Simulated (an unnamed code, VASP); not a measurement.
**Lu2MgH6 in VASP and in the unnamed code**

```xyz
9
Lattice="5.2913 0.0000 0.0000 -2.6456 4.5824 0.0000 0.0000 0.0000 3.4349" Properties=species:S:1:pos:R:3 pbc="T T T"
Lu    0.0000    3.0549    0.8712
Lu    2.6456    1.5275    2.5637
Mg    0.0000    0.0000    0.0000
H     3.7683    0.8793    0.8514
H     2.6456    2.8238    0.8514
H     1.5230    0.8793    0.8514
H    -1.1227    3.7031    2.5835
H     1.1227    3.7031    2.5835
H     0.0000    1.7586    2.5835
```

Alike in both runs: functional PBEsol; k mesh 9 × 9 × 8; occupations gaussian, width 0.05 eV; no spin polarisation.

The unnamed code relaxed the structure, and its values are those at the end. VASP's run is a single point on that final structure, the one shown.

|  | VASP | unnamed code |
| --- | --- | --- |
| version | VASP 6.6.1 | unnamed code |
| potentials or method | VASP PAW PBE potentials, release 64 (Lu, Mg, H) | scalar-relativistic, plane waves, PAW |
| plane-wave cutoff (eV) | 520 | 420 |
| valence electrons in the cell | 58 | 66 |

The unnamed code gave:

| Item | Value |
| --- | --- |
| gap on the k mesh at the Fermi level (eV) | none |
| pressure (GPa) | 0.0 |
| rms of the force components (eV/Å) | 0.001 |

Task: What did VASP give for the same quantities?

Result: gap on the k mesh at the Fermi level (eV): none; pressure (GPa): 0.1; rms of the force components (eV/Å): 0.005.

VASP's potentials were made for PBE, not for PBEsol. A gap of «none» marks a metal or a gap that the smearing closes. With one functional, cell and mesh, what is left measures potentials, basis and numerics. VASP's potentials hold 58 valence electrons a cell and the unnamed code's 66, so a difference there can come from the potentials and not from the codes.

Neither program's run includes spin-orbit coupling.

Cost of the runs:

|  | VASP | unnamed code |
| --- | --- | --- |
| wall time | not given | 34 s |
| run on | 1 core | 8 threads |
| processor | Intel Xeon Platinum 8259CL (Skylake/Cascade Lake) | Arm Neoverse V1 |
| launch command | `mpirun -np 1 vasp_std > vasp.out` | `dft run input.yaml --threads 8 --pin off --max-ram 14336MiB --backend cpu --events-out ev --progress --plain --runs-dir out` |

Each run was timed once on a host shared with other jobs, which can slow it. The unnamed code's time covers its whole relaxation, of 8 steps. The unnamed code was a development build. These times show the scale of the cost.
